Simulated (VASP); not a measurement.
## LiSi54 (a cell with a defect): single point with PBE

The system is LiSi54 (a cell with a defect).

```xyz
55
Lattice="8.2051 0.0000 8.2051 8.2051 8.2051 0.0000 0.0000 8.2051 8.2051" Properties=species:S:1:pos:R:3 pbc="T T T"
Si    4.1011    4.0996    4.0992
Si    6.8294    6.8277    4.1024
Si    9.5793    9.5752    4.1023
Si    6.8290    4.1012    6.8291
Si    9.5693    6.8362    6.8383
Si   12.3068    9.5726    6.8293
Si    9.5768    4.1016    9.5770
Si   12.3049    6.8260    9.5759
Si   14.9964    9.6149    9.6170
Si    4.1031    6.8288    6.8288
Si    6.8368    9.5674    6.8383
Si    9.5791   12.3012    6.8287
Si    6.8362    6.8374    9.5672
Si    9.5703    9.5673    9.5680
Si   12.3049   12.3053    9.5541
Si    9.5793    6.8252   12.2999
Si   12.3076    9.5537   12.3040
Si   15.0579   12.3069   12.3091
Si    4.1008    9.5744    9.5754
Si    6.8301   12.3010    9.5764
Si    9.6157   14.9936    9.6146
Si    6.8291    9.5757   12.3026
Si    9.5526   12.3026   12.3061
Si   12.3044   15.0575   12.3041
Si    9.6116    9.6140   14.9940
Si   12.3039   12.3018   15.0573
Si   15.0010   14.9920   14.9926
Si    2.7344    2.7339    2.7354
Si    5.4672    5.4647    2.7354
Si    8.2037    8.2011    2.7507
Si    5.4659    2.7335    5.4655
Si    8.2037    5.4703    5.4735
Si   10.9345    8.2003    5.4731
Si    8.2025    2.7504    8.2028
Si   10.9331    5.4698    8.2012
Si   13.6597    8.1986    8.2028
Si    2.7358    5.4646    5.4646
Si    5.4724    8.2016    5.4711
Si    8.2032   10.9318    5.4713
Si    5.4714    5.4708    8.2021
Si    8.2020    8.2031    8.2038
Si   10.9376   10.9297    8.2037
Si    8.2015    5.4700   10.9338
Si   10.9376    8.2019   10.9321
Si   13.6425   10.9701   10.9697
Si    2.7476    8.2015    8.2006
Si    5.4724   10.9308    8.2036
Si    8.2044   13.6533    8.2015
Si    5.4717    8.2034   10.9323
Si    8.2031   10.9306   10.9324
Si   10.9664   13.6399   10.9705
Si    8.2057    8.1997   13.6519
Si   10.9673   10.9668   13.6416
Si   13.6382   13.6421   13.6446
Li   -0.0068   -0.0026    0.0001
```

This cell differs from its parent crystal: with an interstitial atom, then relaxed in part.

```
Program                : VASP 6.6.1
Task                   : single point
Functional             : PBE
Potentials or basis    : VASP PAW PBE potentials, release 64 (Si, Li_sv)
Cutoff                 : 520 eV
k mesh                 : 2 × 2 × 2
Occupations            : gaussian, width 0.01 eV
Spin                   : collinear spin
Dipole correction      : no
Further INCAR settings : LREAL = Auto; ALGO = Normal; EDIFF = 1e-06; NBANDS = 146
```

```json
{
  "Largest force": "0.027 eV/Å",
  "Net moment": "0.05 μB per cell",
  "Valence electrons inside the program's atomic spheres": "Si 1.68, 1.67 (each value once); Li 2.11"
}
```

Forces in eV/Å, atoms in the order of the input:
```
Si   0.000 -0.013  0.004
Si   0.006 -0.003  0.003
Si  -0.015 -0.005  0.006
Si  -0.007 -0.002 -0.004
Si  -0.018  0.000  0.000
Si  -0.003  0.003  0.000
Si  -0.002 -0.004  0.001
Si   0.004  0.002 -0.008
Si  -0.018  0.007  0.010
Si  -0.010 -0.006 -0.009
Si   0.004 -0.007 -0.018
Si   0.005 -0.014 -0.002
Si   0.002 -0.017  0.006
Si   0.004 -0.012  0.000
Si   0.003 -0.002  0.003
Si   0.001  0.016  0.003
Si  -0.012 -0.005  0.010
Si  -0.016 -0.009 -0.009
Si  -0.010  0.011  0.006
Si  -0.007  0.007  0.000
Si   0.002  0.001  0.007
Si   0.001 -0.002  0.006
Si  -0.006  0.004  0.000
Si   0.003 -0.014  0.003
Si   0.021  0.011 -0.002
Si   0.003  0.002  0.005
Si  -0.027  0.000 -0.003
Si   0.013  0.002 -0.011
Si   0.004 -0.010 -0.009
Si   0.007  0.005  0.001
Si   0.004  0.000 -0.005
Si  -0.003  0.006 -0.011
Si   0.000  0.013 -0.004
Si   0.003 -0.011  0.002
Si   0.007  0.001  0.017
Si  -0.006  0.009  0.001
Si   0.002 -0.004  0.008
Si   0.004  0.011  0.008
Si   0.008  0.004  0.014
Si  -0.001  0.009  0.012
Si   0.017 -0.008 -0.007
Si  -0.012  0.015 -0.013
Si   0.000  0.013 -0.010
Si  -0.012 -0.003  0.001
Si   0.015  0.001 -0.004
Si   0.008 -0.001  0.008
Si  -0.007  0.015 -0.003
Si   0.003 -0.010  0.007
Si  -0.004 -0.013  0.003
Si   0.001  0.009  0.006
Si   0.016  0.011 -0.013
Si  -0.015  0.003  0.001
Si   0.008 -0.012  0.003
Si   0.021 -0.002 -0.015
Li   0.011 -0.003 -0.004
```

Levels at points of the mesh, in eV from the Fermi level:
Spin up:
```tsv
k point	band 105	band 106	band 107	band 108	band 109	band 110	band 111	band 112	band 113	band 114
(0.00, 0.00, 0.00)	-1.69	-1.69	-0.74	-0.73	-0.73	0.00	0.00	0.01	0.01	0.01
(0.50, 0.00, 0.00)	-1.91	-1.19	-1.19	-1.17	-1.17	0.30	0.30	0.32	0.36	0.37
(0.00, 0.50, 0.00)	-1.91	-1.19	-1.19	-1.17	-1.17	0.30	0.30	0.32	0.36	0.37
(0.00, 0.00, 0.50)	-1.91	-1.19	-1.19	-1.17	-1.16	0.30	0.31	0.32	0.36	0.37
(0.50, 0.50, 0.50)	-1.91	-1.19	-1.19	-1.17	-1.17	0.30	0.30	0.32	0.36	0.36
(0.50, 0.50, 0.00)	-1.90	-1.30	-1.30	-1.29	-1.28	-0.02	0.02	0.89	0.98	1.19
(0.00, 0.50, 0.50)	-1.90	-1.30	-1.30	-1.29	-1.28	-0.02	0.02	0.89	0.98	1.19
(0.50, 0.00, 0.50)	-1.90	-1.30	-1.30	-1.29	-1.28	-0.02	0.02	0.89	0.98	1.19
```
Spin down:
| k point | band 106 | band 107 | band 108 | band 109 | band 110 | band 111 | band 112 | band 113 |
| --- | --- | --- | --- | --- | --- | --- | --- | --- |
| (0.00, 0.00, 0.00) | -1.69 | -0.74 | -0.73 | -0.73 | 0.00 | 0.01 | 0.01 | 0.01 |
| (0.50, 0.00, 0.00) | -1.19 | -1.19 | -1.17 | -1.16 | 0.31 | 0.31 | 0.32 | 0.36 |
| (0.00, 0.50, 0.00) | -1.19 | -1.19 | -1.17 | -1.17 | 0.30 | 0.31 | 0.32 | 0.36 |
| (0.00, 0.00, 0.50) | -1.19 | -1.19 | -1.17 | -1.16 | 0.30 | 0.31 | 0.32 | 0.36 |
| (0.50, 0.50, 0.50) | -1.19 | -1.19 | -1.17 | -1.16 | 0.30 | 0.31 | 0.32 | 0.36 |
| (0.50, 0.50, 0.00) | -1.30 | -1.29 | -1.29 | -1.28 | -0.02 | 0.02 | 0.89 | 0.98 |
| (0.00, 0.50, 0.50) | -1.30 | -1.30 | -1.29 | -1.28 | -0.02 | 0.02 | 0.89 | 0.98 |
| (0.50, 0.00, 0.50) | -1.30 | -1.30 | -1.29 | -1.28 | -0.02 | 0.02 | 0.89 | 0.98 |

Wall time 14 min on 1 × NVIDIA H100 80GB with 1 thread of AMD EPYC 7R13 Processor (Zen 3), on a shared host, peak memory 3.1 GiB.

Caveat: the cell differs from its parent crystal (with an interstitial atom, then relaxed in part).
